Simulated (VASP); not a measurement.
# Br (Pm-3m) in VASP: further runs

The runs below take Br through single point, with LDA.

All numbers are computed with VASP 6.6.1; they aren't measurements. Logs are shortened: lines on timing, memory, paths and dates and some standing lists are left out, and cuts for length are marked.

## 1. The cell of the first run

Symmetry: Pm-3m, No. 221, cubic system. The conventional cell has a = 2.253 Å, b = 2.253 Å, c = 2.253 Å, α = 90.00°, β = 90.00°, γ = 90.00°. Br (site symmetry m-3m) has 6 Br at 2.25 Å within 3.0 Å.

## 2. Single point, LDA

Input file INCAR:

```
SYSTEM = Br
  ALGO = Normal
  EDIFF = 1E-6
  ENCUT = 500
  GGA = CA
  GGA_COMPAT = .FALSE.
  ISIF = 2
  ISMEAR = -1
  ISYM = 0
  LASPH = .TRUE.
  LCHARG = .TRUE.
  LELF = .TRUE.
  LREAL = .FALSE.
  LVHAR = .TRUE.
  LWAVE = .FALSE.
  NBANDS = 10
  NELM = 120
  PREC = Accurate
  SIGMA = 0.1
```

Input file KPOINTS:

```
k-points
0
G
  12 12 12
  0 0 0
```

Input file POSCAR:

```
Br
1.0
    2.2534725681      0.0000000000      0.0000000000
    0.0000000000      2.2534725681      0.0000000000
    0.0000000000      0.0000000000      2.2534725681
Br
1
Direct
    0.0000000000      0.0000000000      0.0000000000
```

Potentials or basis: VASP PAW LDA potentials, release 64 (Br).

Started as:

```bash
$ cat potpaw_LDA.64/Br/POTCAR > POTCAR
$ mpirun -np 1 vasp_std > vasp.out
```

OUTCAR:

```text
SYSTEM = Br
   EDIFF = 1E-6
   ENCUT = 500
   GGA = CA
   ISIF = 2
   ISMEAR = -1
   ISYM = 0
   LASPH = .TRUE.
   LREAL = .FALSE.
   NELM = 120
   PREC = Accurate

 ion  position               nearest neighbor table
   1  0.000  0.000  0.000-

IMPORTANT INFORMATION: All symmetrisations will be switched off!
NOSYMM: (Re-)initialisation of all symmetry stuff for point group C_1.

----------------------------------------------------------------------------------------

                                     Primitive cell

  volume of cell :      11.4434

  direct lattice vectors                    reciprocal lattice vectors
     2.253472568  0.000000000  0.000000000     0.443759562  0.000000000  0.000000000
     0.000000000  2.253472568  0.000000000     0.000000000  0.443759562  0.000000000
     0.000000000  0.000000000  2.253472568     0.000000000  0.000000000  0.443759562

  length of vectors
     2.253472568  2.253472568  2.253472568     0.443759562  0.443759562  0.443759562

  position of ions in fractional coordinates (direct lattice)
     0.000000000  0.000000000  0.000000000

  ion indices of the primitive-cell ions
   primitive index   ion index
                 1           1

----------------------------------------------------------------------------------------

 KPOINTS: k-points

Automatic generation of k-mesh.
 Grid dimensions read from file:
 generate k-points for:   12   12   12

 Generating k-lattice:

  Cartesian coordinates                     Fractional coordinates (reciprocal lattice)
     0.036979964  0.000000000  0.000000000     0.083333333  0.000000000  0.000000000
     0.000000000  0.036979964  0.000000000     0.000000000  0.083333333  0.000000000
     0.000000000  0.000000000  0.036979964     0.000000000  0.000000000  0.083333333

  Length of vectors
     0.036979964  0.036979964  0.036979964

  Shift w.r.t. Gamma in fractional coordinates (k-lattice)
     0.000000000  0.000000000  0.000000000

 Subroutine IBZKPT returns following result:
 ===========================================

 Found    868 irreducible k-points:

 Following reciprocal coordinates:
            Coordinates               Weight
  0.000000  0.000000  0.000000      1.000000
  0.083333  0.000000  0.000000      2.000000
  0.000000  0.083333  0.000000      2.000000
  0.000000  0.000000  0.083333      2.000000
  0.166667  0.000000  0.000000      2.000000
[... 39 lines left out ...]
   LREAL  =      F    real-space projection
   EDIFFG = 0.1E-04   stopping-criterion for IOM
   NSW    =      0    number of steps for IOM
   IBRION =     -1    ionic relax: 0-MD 1-quasi-New 2-CG
   NFREE  =      0    steps in history (QN), initial steepest desc. (CG)
   ISIF   =      2    stress and relaxation
   ISYM   =      0    0-nonsym 1-usesym 2-fastsym
   POTIM  = 0.5000    time-step for ionic-motion
   TEBEG  =    0.0;   TEEND  =   0.0 temperature during run
   PSTRESS=    0.0 pullay stress
   NELECT =       7.0000    total number of electrons
   NUPDOWN=      -1.0000    fix difference up-down
   EMIN   =  10.00;   EMAX   =-10.00  energy-range for DOS
   EFERMI =   0.00;   METHOD = LEGACY
   ISMEAR =    -1;   SIGMA  =   0.10  broadening in eV -4-tet -1-fermi 0-gaus
   EFERMI_NEDOS =   21; number of points for ismear=-14 and -15
   IALGO  =     38    algorithm
   IMIX   =      4    mixing-type and parameters
     AMIX     =   0.40;   BMIX     =  1.00
     AMIX_MAG =   1.60;   BMIX_MAG =  1.00
  volume/ion in A,a.u.               =      11.44        77.22
  Fermi-wavevector in a.u.,A,eV,Ry     =   1.389703  2.626157 26.276573  1.931274
  Thomas-Fermi vector in A             =   2.513708
   LORBIT       =      0    0 simple, 1 ext, 2 COOP (PROOUT), +10 PAW based schemes
   GGA     = CA    functional components
   LHFCALC =     F    Hartree Fock is set to
   AEXX    =    0.0000 exact exchange contribution
   IVDW    =     0    specifies the selected vdW correction
   LEPSILON=     F    determine dielectric tensor
   LRPA    =     F    only Hartree local field effects (RPA)
 non-spin polarized calculation
  energy-cutoff  :      500.00
  volume of cell :       11.44
 maximum number of plane-waves:       304
   NGX =  9   NGY =  9   NGZ =  9

 number of electron       6.9999997 magnetization

 Free energy of the ion-electron system (eV)
  ---------------------------------------------------
  ext. energy  EPLUGINS =         0.00000000
  ---------------------------------------------------
  free energy    TOTEN  =         3.79591749 eV

  energy without entropy =        3.81090019  energy(sigma->0) =        3.80340884

 E-fermi :  16.7673     XC(G=0): -13.5610

 val. band max:       16.6531384573   @ k =   0.0833   0.0000   0.0000
 cond. band min:      16.7928507247   @ k =   0.1667  -0.4167  -0.3333
 fundamental gap:      0.1397122674
 Fermi energy:        16.7673142317

 k-point     1 :       0.0000    0.0000    0.0000
  band No.  band energies     occupation
      1     -10.5626      2.00000
      2      16.4857      1.88708
      3      16.4857      1.88708
      4      16.4857      1.88708
      5      21.6254      0.00000
      6      21.6254      0.00000
      7      27.3001      0.00000
      8      45.5744      0.00000
      9      45.5744      0.00000
     10      45.5744      0.00000
[... 287 lines left out ...]
 k-point    24 :      -0.0833    0.0000    0.0833
  band No.  band energies     occupation
      1     -10.1847      2.00000
      2      13.9795      2.00000
      3      14.6842      2.00000
      4      16.8205      0.74007
      5      22.8152      0.00000
      6      24.8220      0.00000
      7      28.7753      0.00000
      8      40.4302      0.00000
      9      43.0645      0.00000
     10      43.2205      0.00000

 [... further k-points ...]

------------------------ aborting loop because EDIFF is reached ----------------------------------------

  FORCE on cell =-STRESS in cart. coord.  units (eV):
  Direction    XX          YY          ZZ          XY          YZ          ZX
  --------------------------------------------------------------------------------------
  -------------------------------------------------------------------------------------
  Total       16.4183470     16.4183542     16.4183498      0.0000003     -0.0000003     -0.0000001
  in kB     2298.7047102   2298.7057102   2298.7051036      0.0000362     -0.0000368     -0.0000156
  external PRESSURE =    2298.7051747 kB  Pullay stress =       0.0000000 kB

 VOLUME and BASIS-vectors are now :
 -----------------------------------------------------------------------------
  energy-cutoff  :      500.00
  volume of cell :       11.44
      direct lattice vectors                 reciprocal lattice vectors
     2.253472568  0.000000000  0.000000000     0.443759562  0.000000000  0.000000000
     0.000000000  2.253472568  0.000000000     0.000000000  0.443759562  0.000000000
     0.000000000  0.000000000  2.253472568     0.000000000  0.000000000  0.443759562

 POSITION                                       TOTAL-FORCE (eV/Angst)
 -----------------------------------------------------------------------------------
      0.00000      0.00000      0.00000         0.000000     -0.000000      0.000000
 -----------------------------------------------------------------------------------
    total drift:                                0.000000     -0.000000      0.000000

  FREE ENERGIE OF THE ION-ELECTRON SYSTEM (eV)
  ---------------------------------------------------
  free  energy   TOTEN  =         3.7959174915 eV

  energy  without entropy=        3.8109001881  energy(sigma->0) =        3.80340884
```

OSZICAR:

```text
N       E                     dE             d eps       ncg     rms          rms(c)
DAV:   1     0.208055405320E+02    0.20806E+02   -0.35101E+03 18106   0.568E+02
DAV:   2     0.405982523633E+01   -0.16746E+02   -0.15913E+02 23200   0.106E+02
DAV:   3     0.372706673859E+01   -0.33276E+00   -0.32944E+00 21240   0.121E+01
DAV:   4     0.372665264634E+01   -0.41409E-03   -0.41406E-03 21350   0.495E-01
DAV:   5     0.372665232120E+01   -0.32514E-06   -0.32405E-06 20674   0.131E-02    0.461E+01
DAV:   6     0.377777274984E+01    0.51120E-01   -0.28521E-02 19248   0.910E-01    0.272E+01
DAV:   7     0.379499806375E+01    0.17225E-01   -0.35030E-02 19734   0.102E+00    0.406E-01
DAV:   8     0.379590969246E+01    0.91163E-03   -0.20112E-03 18796   0.263E-01    0.496E-02
DAV:   9     0.379591753533E+01    0.78429E-05   -0.51216E-05 21746   0.462E-02    0.412E-02
DAV:  10     0.379591749150E+01   -0.43836E-07   -0.20674E-07 13192   0.384E-03
   1 F= 0.37959175E+01 E0= 0.38034088E+01  d E =-.149827E-01
```

Run time: 24 s. Hardware: 1 thread of Intel Xeon 8481C, shared host; peak memory 0.18 GiB.

Results:

```yaml
Free_energy: 3.7959 eV
Pressure: 229.9 GPa
Band_gap_on_the_k_mesh: zero (an odd number of electrons rules out a gap without spin polarisation)
```

Levels at points of the mesh, in eV from the Fermi level:
```tsv
k point	band 1	band 2	band 3	band 4	band 5	band 6	band 7	band 8	band 9
(0.00, 0.00, 0.00)	-27.33	-0.28	-0.28	-0.28	4.86	4.86	10.53	28.81	28.81
(0.50, 0.00, 0.00)	-22.46	-16.59	3.23	3.23	8.50	13.91	14.06	14.06	16.37
(0.00, 0.50, 0.00)	-22.46	-16.59	3.23	3.23	8.50	13.91	14.06	14.06	16.37
(0.00, 0.00, 0.50)	-22.46	-16.59	3.23	3.23	8.50	13.91	14.06	14.06	16.37
(0.50, 0.50, 0.00)	-17.20	-12.73	-12.73	-3.23	6.63	17.52	17.84	17.84	19.89
(0.00, 0.50, 0.50)	-17.20	-12.73	-12.73	-3.23	6.63	17.52	17.84	17.84	19.89
(0.50, 0.00, 0.50)	-17.20	-12.73	-12.73	-3.23	6.63	17.52	17.84	17.84	19.89
(0.50, 0.50, 0.50)	-10.97	-9.18	-9.18	-9.18	1.55	1.55	1.55	7.11	40.11
```

Caveat: the cell stands under pressure; an odd number of electrons without spin polarisation forces a metal; a magnetic or distorted state may lie lower.

## 3. Single point, LDA (23.42 Å³/atom)

This run uses another cell than the first one, of 23.42 Å³/atom.

Input file INCAR:

```
SYSTEM = Br
ALGO = Normal ; EDIFF = 1E-6
ENCUT = 500 ; GGA = CA
GGA_COMPAT = .FALSE. ; ISIF = 2
ISMEAR = -1 ; LASPH = .TRUE.
LCHARG = .FALSE. ; LREAL = .FALSE.
LWAVE = .FALSE. ; NBANDS = 10
NELM = 120 ; PREC = Accurate
SIGMA = 0.1
```

KPOINTS is that of step 2.

Input file POSCAR:

```
Br
1.0
    2.8610383632      0.0000000000      0.0000000000
    0.0000000000      2.8610383632      0.0000000000
    0.0000000000      0.0000000000      2.8610383632
Br
1
Direct
    0.0000000000      0.0000000000      0.0000000000
```

Potentials or basis: VASP PAW LDA potentials, release 64 (Br).

Started as:

```bash
$ cat potpaw_LDA.64/Br/POTCAR > POTCAR
$ mpirun -np 1 vasp_std > vasp.out
```

Wall time 8.1 s (1 thread of Intel Xeon 8481C, shared host); peak memory 0.13 GiB.

It converged, with:

| Item | Value |
| --- | --- |
| Free energy | -1.7315 eV |
| Pressure | 8.1 GPa |
| Band gap on the k mesh | zero (an odd number of electrons rules out a gap without spin polarisation) |

Levels at points of the mesh, in eV from the Fermi level:
```tsv
k point	band 2	band 3	band 4	band 5	band 6	band 7
(0.00, 0.00, 0.00)	-0.24	-0.24	-0.24	6.56	8.05	8.05
(0.50, 0.00, 0.00)	-7.06	0.77	0.77	10.01	10.31	11.87
(0.50, 0.50, 0.00)	-5.50	-5.50	1.68	3.57	12.51	15.53
(0.50, 0.50, 0.50)	-4.17	-4.17	-4.17	6.33	6.33	6.33
```

Caveat: the cell stands under pressure; an odd number of electrons without spin polarisation forces a metal; a magnetic or distorted state may lie lower.

## 4. Single point, LDA (20.76 Å³/atom)

This run uses another cell than the first one, of 20.76 Å³/atom.

Input file INCAR:

```
SYSTEM = Br
PREC = Accurate
ENCUT = 500
EDIFF = 1E-6
ISMEAR = -1
SIGMA = 0.1
LREAL = .False.
LASPH = .True.
NELM = 120
ALGO = Normal
ISIF = 2
LWAVE = .False.
LCHARG = .False.
GGA = CA
NBANDS = 10
GGA_COMPAT = .False.
```

Input file KPOINTS:

```
regular mesh
0
Gamma
  12 12 12
  0 0 0
```

Input file POSCAR:

```
Br
1.0
    2.7482800887      0.0000000000      0.0000000000
    0.0000000000      2.7482800887      0.0000000000
    0.0000000000      0.0000000000      2.7482800887
Br
1
Direct
    0.0000000000      0.0000000000      0.0000000000
```

Potentials or basis: VASP PAW LDA potentials, release 64 (Br).

Started as:

```bash
$ cat potpaw_LDA.64/Br/POTCAR > POTCAR
$ mpirun -np 1 vasp_std > vasp.out
```

OUTCAR:

```text
SYSTEM = Br
   PREC = Accurate
   ENCUT = 500
   EDIFF = 1E-6
   ISMEAR = -1
   LREAL = .False.
   LASPH = .True.
   NELM = 120
   ISIF = 2
   GGA = CA

 ion  position               nearest neighbor table
   1  0.000  0.000  0.000-

  LATTYP: Found a simple cubic cell.
 ALAT       =     2.7482800887

  Lattice vectors:

 A1 = (   2.7482800887,   0.0000000000,   0.0000000000)
 A2 = (   0.0000000000,   2.7482800887,   0.0000000000)
 A3 = (   0.0000000000,   0.0000000000,   2.7482800887)

Analysis of symmetry for initial positions (statically):
=====================================================================
 Subroutine PRICEL returns:
 Original cell was already a primitive cell.

 Routine SETGRP: Setting up the symmetry group for a
 simple cubic supercell.

 Subroutine GETGRP returns: Found 48 space group operations
 (whereof 48 operations were pure point group operations)
 out of a pool of 48 trial point group operations.

The static configuration has the point symmetry O_h .

Analysis of symmetry for dynamics (positions and initial velocities):
=====================================================================
 Subroutine PRICEL returns:
 Original cell was already a primitive cell.

 Routine SETGRP: Setting up the symmetry group for a
 simple cubic supercell.

 Subroutine GETGRP returns: Found 48 space group operations
 (whereof 48 operations were pure point group operations)
 out of a pool of 48 trial point group operations.

The dynamic configuration has the point symmetry O_h .

 Subroutine INISYM returns: Found 48 space group operations
 (whereof 48 operations are pure point group operations),
 and found     1 'primitive' translations

----------------------------------------------------------------------------------------

                                     Primitive cell

[... 109 lines left out ...]
  volume/ion in A,a.u.               =      20.76       140.08
  Fermi-wavevector in a.u.,A,eV,Ry     =   1.139497  2.153337 17.666531  1.298453
  Thomas-Fermi vector in A             =   2.276200
   LORBIT       =      0    0 simple, 1 ext, 2 COOP (PROOUT), +10 PAW based schemes
   GGA     = CA    functional components
   LHFCALC =     F    Hartree Fock is set to
   AEXX    =    0.0000 exact exchange contribution
   IVDW    =     0    specifies the selected vdW correction
   LEPSILON=     F    determine dielectric tensor
   LRPA    =     F    only Hartree local field effects (RPA)
 non-spin polarized calculation
  energy-cutoff  :      500.00
  volume of cell :       20.76
 maximum number of plane-waves:       552
   NGX = 11   NGY = 11   NGZ = 11

 number of electron       7.0000005 magnetization

 Free energy of the ion-electron system (eV)
  ---------------------------------------------------
  ext. energy  EPLUGINS =         0.00000000
  ---------------------------------------------------
  free energy    TOTEN  =        -1.50009892 eV

  energy without entropy =       -1.47523423  energy(sigma->0) =       -1.48766658

 E-fermi :   5.6720     XC(G=0): -10.5831

 val. band max:        5.6594128676   @ k =   0.2500   0.2500   0.0833
 cond. band min:       5.7035450792   @ k =   0.3333   0.1667   0.0833
 fundamental gap:      0.0441322116
 Fermi energy:         5.6720373509

 k-point     1 :       0.0000    0.0000    0.0000
  band No.  band energies     occupation
      1     -13.0111      2.00000
      2       5.3612      1.91447
      3       5.3612      1.91447
      4       5.3612      1.91447
      5      12.5934      0.00000
      6      13.2350      0.00000
      7      13.2350      0.00000
      8      27.9257      0.00000
      9      27.9257      0.00000
     10      27.9257      0.00000
[... 287 lines left out ...]
 k-point    24 :       0.4167    0.3333    0.0000
  band No.  band energies     occupation
      1     -10.0161      2.00000
      2      -1.0004      2.00000
      3       0.5349      2.00000
      4       7.3513      0.00000
      5      10.3054      0.00000
      6      17.2656      0.00000
      7      21.0092      0.00000
      8      22.2913      0.00000
      9      22.5535      0.00000
     10      23.5446      0.00000

 [... further k-points ...]

------------------------ aborting loop because EDIFF is reached ----------------------------------------

  FORCE on cell =-STRESS in cart. coord.  units (eV):
  Direction    XX          YY          ZZ          XY          YZ          ZX
  --------------------------------------------------------------------------------------
  -------------------------------------------------------------------------------------
  Total        2.7288532      2.7288532      2.7288532     -0.0000000      0.0000000     -0.0000000
  in kB      210.6239664    210.6239664    210.6239664     -0.0000000      0.0000000     -0.0000000
  external PRESSURE =     210.6239664 kB  Pullay stress =       0.0000000 kB

 VOLUME and BASIS-vectors are now :
 -----------------------------------------------------------------------------
  energy-cutoff  :      500.00
  volume of cell :       20.76
      direct lattice vectors                 reciprocal lattice vectors
     2.748280089  0.000000000  0.000000000     0.363863932  0.000000000  0.000000000
     0.000000000  2.748280089  0.000000000     0.000000000  0.363863932  0.000000000
     0.000000000  0.000000000  2.748280089     0.000000000  0.000000000  0.363863932

 POSITION                                       TOTAL-FORCE (eV/Angst)
 -----------------------------------------------------------------------------------
      0.00000      0.00000      0.00000         0.000000      0.000000      0.000000
 -----------------------------------------------------------------------------------
    total drift:                               -0.000000     -0.000000      0.000000

  FREE ENERGIE OF THE ION-ELECTRON SYSTEM (eV)
  ---------------------------------------------------
  free  energy   TOTEN  =        -1.5000989230 eV

  energy  without entropy=       -1.4752342346  energy(sigma->0) =       -1.48766658
```

OSZICAR:

```text
N       E                     dE             d eps       ncg     rms          rms(c)
DAV:   1     0.187886581194E+02    0.18789E+02   -0.30865E+03  1688   0.540E+02
DAV:   2    -0.911085798112E+00   -0.19700E+02   -0.18817E+02  2184   0.969E+01
DAV:   3    -0.150262302014E+01   -0.59154E+00   -0.58559E+00  2014   0.153E+01
DAV:   4    -0.150412914327E+01   -0.15061E-02   -0.15060E-02  2068   0.939E-01
DAV:   5    -0.150413219595E+01   -0.30527E-05   -0.30535E-05  1982   0.393E-02    0.122E+01
DAV:   6    -0.150108009081E+01    0.30521E-02   -0.27293E-03  1876   0.250E-01    0.729E+00
DAV:   7    -0.150015605546E+01    0.92404E-03   -0.39304E-03  1806   0.304E-01    0.738E-02
DAV:   8    -0.150009873838E+01    0.57317E-04   -0.17365E-04  1828   0.720E-02    0.158E-02
DAV:   9    -0.150009885796E+01   -0.11958E-06   -0.10471E-05  1962   0.191E-02    0.655E-03
DAV:  10    -0.150009892296E+01   -0.64997E-07   -0.51341E-07  1062   0.381E-03
   1 F= -.15000989E+01 E0= -.14876666E+01  d E =-.248647E-01
```

stdout:

```text
POSCAR found type information on POSCAR Br
 POSCAR found :  1 types and       1 ions
 scaLAPACK will be used
 LDA part: xc-table for (Slater(with rela. corr.)+CA(PZ))
 , standard interpolation
 POSCAR, INCAR and KPOINTS ok, starting setup
 FFT: planning ... GRIDC
 FFT: planning ... GRID_SOFT
 FFT: planning ... GRID
 WAVECAR not read
 entering main loop
```

Run time: 4.9 s. Hardware: 1 thread of Intel Xeon 8481C, shared host; peak memory 0.12 GiB.

Results:

```yaml
Free_energy: -1.5001 eV
Pressure: 21.1 GPa
Band_gap_on_the_k_mesh: zero (an odd number of electrons rules out a gap without spin polarisation)
```

Caveat: the cell stands under pressure; an odd number of electrons without spin polarisation forces a metal; a magnetic or distorted state may lie lower.

(Part 1 of 2 ends here.)

The gap in the log of VASP goes by the Fermi energy; the results here count the filled bands.